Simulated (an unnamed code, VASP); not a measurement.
# BN in VASP and in the unnamed code

```xyz
4
Lattice="2.5539 0.0000 0.0000 -1.2770 2.2118 0.0000 0.0000 0.0000 4.2269" Properties=species:S:1:pos:R:3 pbc="T T T"
B     0.9770    0.7373    3.9257
B     0.0000    1.4745    2.1123
N     1.2770    0.7373    2.6430
N     0.0000    1.4745    0.5295
```

Alike in both runs: task single point; functional r2SCAN; k mesh 12 × 12 × 6; occupations gaussian, width 0.05 eV; no spin polarisation.

|  | VASP | unnamed code |
| --- | --- | --- |
| version | VASP 6.6.1 | unnamed code |
| potentials or method | VASP PAW PBE potentials, release 64 (B, N) | scalar-relativistic, plane waves, PAW |
| plane-wave cutoff (eV) | 660 | 500 |
| valence electrons in the cell | 16 | 16 |

|  | VASP | unnamed code | unnamed code less VASP |
| --- | --- | --- | --- |
| gap on the k mesh at the Fermi level (eV) | 1.42 | 1.43 | +0.008 |
| least direct gap on the mesh (eV) | 4.66 | 4.66 | -0.009 |
| pressure (GPa) | 19.1 | 18.1 | -0.97 |
| traceless stress, the component that is largest in VASP (GPa) | -9.42 | -9.41 | +0.006 |
| rms of the force components (eV/Å) | 4.755 | 4.764 | +0.0090 |

VASP's potentials were made for PBE, not for r2SCAN. Atom by atom the forces differ by 0.020 eV/Å (rms over components).

Time and hardware:

- unnamed code: 20 s of wall time on 1 thread of an Intel Xeon at 2.7 GHz, started by `dft run input.yaml --threads 1 --pin off --max-ram 2560MiB --backend cpu --events-out ev --progress --plain --runs-dir out`.

Each run was timed once on a shared host, so it is rough. A run may also have computed things that aren't shown. The unnamed code was a development build. These times show the scale of the cost.
